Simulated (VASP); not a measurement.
A run of VASP 6.6.1:

The input POSCAR:

```
KF
1.0
    3.1788706815      0.0000000000      0.0000000000
    0.0000000000      3.1788706815      0.0000000000
    0.0000000000      0.0000000000      3.1788706815
K F
1 1
Direct
    0.0000000000      0.0000000000      0.0000000000
    0.5000000000      0.5000000000      0.5000000000
```

The input INCAR.step1:

```
SYSTEM = KF
PREC = Accurate
ENCUT = 520
EDIFF = 1E-5
ISMEAR = 0
SIGMA = 0.01
LREAL = .False.
LASPH = .True.
NELM = 80
ALGO = Normal
ISIF = 2
LWAVE = .True.
LCHARG = .False.
NBANDS = 15
GGA = PE
```

Contents of INCAR.step2:

```
SYSTEM = KF
PREC = Accurate
ENCUT = 520
EDIFF = 1E-7
ISMEAR = 0
SIGMA = 0.01
LREAL = .False.
LASPH = .True.
NELM = 80
ALGO = Normal
ISIF = 2
LWAVE = .False.
LCHARG = .False.
GGA = PE
LHFCALC = .True.
AEXX = 0.05
HFSCREEN = 0.1
PRECFOCK = Normal
NBANDS = 15
ISTART = 1
```

KPOINTS

```
regular mesh
0
Gamma
  4 4 4
  0 0 0
```

Potentials or basis: VASP PAW PBE potentials, release 64 (K_sv, F).

Launch:

```bash
$ cat potpaw_PBE.64/K_sv/POTCAR potpaw_PBE.64/F/POTCAR > POTCAR
$ cp INCAR.step1 INCAR
$ mpirun -np 1 vasp_std > vasp.out
$ cp INCAR.step2 INCAR
$ mpirun -np 1 vasp_std > vasp.out
```

Hardware: 1 thread of AMD EPYC 7R13 Processor (Zen 3), on a shared host.

**Question.** How long does it take, and how much memory?

**Answer.** Run time: 2.4 min on 1 thread of AMD EPYC 7R13 Processor (Zen 3), with other jobs on the host, peak memory 0.21 GiB. Counts: k points 10.
